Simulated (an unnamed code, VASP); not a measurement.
**One calculation of Mg2Sn, two programs**

```xyz
3
Lattice="0.0000 3.3562 3.3562 3.3562 0.0000 3.3562 3.3562 3.3562 0.0000" Properties=species:S:1:pos:R:3 pbc="T T T"
Sn    0.0000    0.0000    0.0000
Mg    1.6781    1.6781    1.6781
Mg    5.0343    5.0343    5.0343
```

Alike in both runs: task single point; functional PBE; dispersion D3(BJ); k mesh 12 × 12 × 12; occupations gaussian, width 0.1 eV; no spin polarisation.

|  | VASP | unnamed code |
| --- | --- | --- |
| version | VASP 6.6.1 | unnamed code |
| potentials or method | VASP PAW PBE potentials, release 64 (Sn_d, Mg) | scalar-relativistic, plane waves, PAW |
| plane-wave cutoff (eV) | 600 | 420 |
| valence electrons in the cell | 18 | 34 |

```tsv
	VASP	unnamed code	unnamed code less VASP
gap on the k mesh at the Fermi level (eV)	none	none	-
pressure (GPa)	0.0	0.0	+0.04
```

A gap of «none» marks a metal or a gap that the smearing closes. VASP's potentials hold 18 valence electrons a cell and the unnamed code's 34, so a difference there can come from the potentials and not from the codes.

Run times:

- unnamed code: 6.1 s of wall time on 4 threads of an Arm Neoverse V1, started by `dft run input.yaml --threads 4 --pin off --max-ram 12288MiB --backend cpu --events-out ev --progress --plain --runs-dir out`.

Each run was timed once on a shared host, so it is rough. A run may also have computed things that aren't shown. The unnamed code was a development build.
